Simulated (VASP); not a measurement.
InSb:

```
In Sb
1.0
     0.00000    3.37790    3.37790
     3.37790    0.00000    3.37790
     3.37790    3.37790    0.00000
In Sb
1 1
Direct
  0.00000 0.00000 0.00000
  0.25000 0.25000 0.25000
```

This cell differs from its parent crystal: strain +3.0%.

Base run:

| Property | Result |
| --- | --- |
| Program | VASP 6.6.1 |
| Functional | r2SCAN |
| Potentials or basis | VASP PAW PBE potentials, release 64 (In_d, Sb) |
| Cutoff | 520 eV |
| k mesh | 6 × 6 × 6 |
| Occupations | fermi-dirac, width 0.02 eV |
| Spin | no spin polarisation |

Its results: band gap on the k mesh zero (filled and empty bands touch); pressure -3.1 GPa.

Q: The run is repeated on the same cell with these changes: functional from r2SCAN to PBE; further incar settings from ALGO = Normal; EDIFF = 1e-06; NBANDS = 16 to ALGO = Normal; EDIFF = 1e-07; NBANDS = 16. What comes out?

A: Band gap on the k mesh zero (filled and empty bands touch); pressure -1.7 GPa.

Caveats: semilocal functionals underestimate gaps, and a narrow one can read as zero; spin-orbit coupling is left out, which moves the levels of the heavy elements; the cell stands under tension (at least some runs); the PAW data sets were made with another functional, which shifts forces and pressure a little (at least some runs).

Wall times with 2 atoms in the input: PBE single point, 15 s; r2SCAN single point, 63 s. They ran on one MPI rank of AMD EPYC 9R45 (Zen 5). Launch command: `mpirun -np 1 vasp_std > vasp.out`. The times give a sense of scale, and aren't a controlled comparison. The hosts were shared, so the times are rough.
